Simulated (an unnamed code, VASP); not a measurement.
## Sc: VASP beside the unnamed code

The input POSCAR:

```
Sc
1.0
    0.0000000000      2.3344911424      2.1477318510
    2.3344911424      0.0000000000      2.1477318510
    2.3344911424      2.3344911424      0.0000000000
Sc
1
Direct
    0.0000000000      0.0000000000      0.0000000000
```

The input INCAR.step1:

```
ALGO = Normal ; EDIFF = 1E-4
ENCUT = 520 ; GGA = PE
ISMEAR = 0 ; LASPH = True
LCHARG = False ; LREAL = False
LWAVE = True ; NBANDS = 12
NELM = 100 ; PREC = Accurate
SIGMA = 0.15
```

Contents of INCAR.step2:

```
ALGO = Normal ; EDIFF = 1E-6
ENCUT = 520 ; ISIF = 2
ISMEAR = 0 ; ISTART = 1
LASPH = True ; LCHARG = True
LELF = True ; LMIXTAU = True
LREAL = False ; LVHAR = True
LWAVE = False ; METAGGA = R2SCAN
NBANDS = 12 ; NELM = 100
PREC = Accurate ; SIGMA = 0.15
```

KPOINTS

```
k-points
0
Gamma
  20 20 20
```

Input for the unnamed code:

```yaml
crystal:
  lattice:
    - [0.0, 2.3344911424, 2.147731851]
    - [2.3344911424, 0.0, 2.147731851]
    - [2.3344911424, 2.3344911424, 0.0]
  atoms:
    - { symbol: Sc, position: [0.0, 0.0, 0.0] }
basis:
  ecutwfc: 500
kpoints:
  mp_grid: { grid: [20, 20, 20] }
hamiltonian:
  xc: r2scan
scf:
  occupations: { method: gaussian, width: 0.15 }
output:
  forces: true
  stress: true
  eigenvalues: true
```

Alike in both runs: task single point; functional r2SCAN; k mesh 20 × 20 × 20; occupations gaussian, width 0.15 eV; no spin polarisation.

```csv
,VASP,unnamed code
version,VASP 6.6.1,unnamed code
potentials or method,"VASP PAW PBE potentials, release 64 (Sc_sv)","scalar-relativistic, plane waves, PAW"
plane-wave cutoff (eV),520,500
valence electrons in the cell,11,11
```

VASP gave:

- gap on the k mesh at the Fermi level (eV): none
- pressure (GPa): 4.2
- traceless stress, the component that is largest in VASP (GPa): 0.61

Q: What did the unnamed code give for the same quantities?

A: gap on the k mesh at the Fermi level (eV): none; pressure (GPa): 4.0; traceless stress, the component that is largest in VASP (GPa): 0.61.

VASP's potentials were made for PBE, not for r2SCAN. A gap of «none» marks a metal or a gap that the smearing closes.

Time and hardware:

|  | VASP | unnamed code |
| --- | --- | --- |
| wall time | not given | 12 s |
| run on | 1 core | 1 thread |
| processor | Intel Xeon Platinum 8488C (Sapphire Rapids) | Arm Neoverse V2 |
| launch command | `mpirun -np 1 vasp_std > vasp.out` | `dft run input.yaml --threads 1 --pin off --max-ram 2560MiB --backend cpu --events-out ev --progress --plain --runs-dir out` |

Each run was timed once on a host shared with other jobs, which can slow it. A time includes anything else that the run computed. The unnamed code was a development build. These times show the scale of the cost.
